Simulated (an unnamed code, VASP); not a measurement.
One calculation of BN, two programs

The input INCAR:

```
PREC     = Accurate       # precision mode
ENCUT    = 520            # plane-wave cutoff, eV
EDIFF    = 1E-7           # SCF threshold, eV
ISMEAR   = 0              # smearing method
SIGMA    = 0.02           # smearing width, eV
LREAL    = F              # projectors in reciprocal space
LASPH    = T              # aspherical terms in the spheres
NELM     = 120            # most SCF steps
ALGO     = Normal         # electronic algorithm
ISIF     = 2              # what is computed and relaxed
LWAVE    = F              # write WAVECAR
LCHARG   = F              # write CHGCAR
GGA      = PS             # functional
IBRION   = 2              # ionic algorithm
NSW      = 60             # ionic steps
EDIFFG   = -0.002         # ionic threshold
GGA_COMPAT= F            
NELMIN   = 4
```

File KPOINTS:

```
Automatic mesh
0
Gamma
  9 9 6
```

Contents of POSCAR:

```
BN
1.0
    2.5856764358      0.0000000000      0.0000000000
   -1.2928382179      2.2392614793      0.0000000000
    0.0000000000      0.0000000000      4.2656941373
B N
2 2
Direct
    0.3333333333      0.6666666667     -0.0002373567
    0.6666666667      0.3333333333      0.4997626433
    0.3333333333      0.6666666667      0.3742373567
    0.6666666667      0.3333333333      0.8742373567
```

Input for the unnamed code:

```yaml
crystal:
  lattice:
    - [2.5856764358, 0.0, 0.0]
    - [-1.2928382179, 2.2392614793, 0.0]
    - [0.0, 0.0, 4.2656941373]
  atoms:
    - { symbol: B, position: [0.3333333333, 0.6666666667, -0.0002373567] }
    - { symbol: B, position: [0.6666666667, 0.3333333333, 0.4997626433] }
    - { symbol: "N", position: [0.3333333333, 0.6666666667, 0.3742373567] }
    - { symbol: "N", position: [0.6666666667, 0.3333333333, 0.8742373567] }
basis:
  ecutwfc: 420
kpoints:
  mp_grid: { grid: [9, 9, 6] }
hamiltonian:
  xc: pbesol
  pseudopotentials: { kind: paw, paw: { folder: soft_1 } }
scf:
  occupations: { method: gaussian, width: 0.02 }
output:
  forces: true
  stress: true
  eigenvalues: true
relax:
  adjacent_minimum: "off"
  f_tol: 0.002
  max_steps: 40
```

Change from the starting cell: strained cell.

Alike in both runs: task relaxation of the atoms; functional PBEsol; k mesh 9 × 9 × 6; occupations gaussian, width 0.02 eV; no spin polarisation.

|  | VASP | unnamed code |
| --- | --- | --- |
| version | VASP 6.6.1 | unnamed code |
| potentials or method | VASP PAW PBE potentials, release 64 (B, N) | scalar-relativistic, plane waves, PAW |
| plane-wave cutoff (eV) | 520 | 420 |
| valence electrons in the cell | 16 | 16 |

|  | VASP | unnamed code | unnamed code less VASP |
| --- | --- | --- | --- |
| gap on the k mesh at the Fermi level, each at its own relaxed structure (eV) | 5.05 | 5.07 | +0.013 |

VASP's potentials were made for PBE, not for PBEsol, and the unnamed code warns of the same on its side. The unnamed code's warnings: stress scf threshold loose.

How long it took:

- unnamed code: 1.8 s of wall time on 4 threads of an Intel Xeon Platinum 8259CL (Skylake/Cascade Lake), started by `dft run input.yaml --threads 4 --pin off --max-ram 10240MiB --backend cpu --events-out ev --progress --plain --runs-dir out`.

Each run was timed once on a host shared with other jobs, which can slow it. The unnamed code's time covers its whole relaxation, of 4 steps. The unnamed code was a development build.
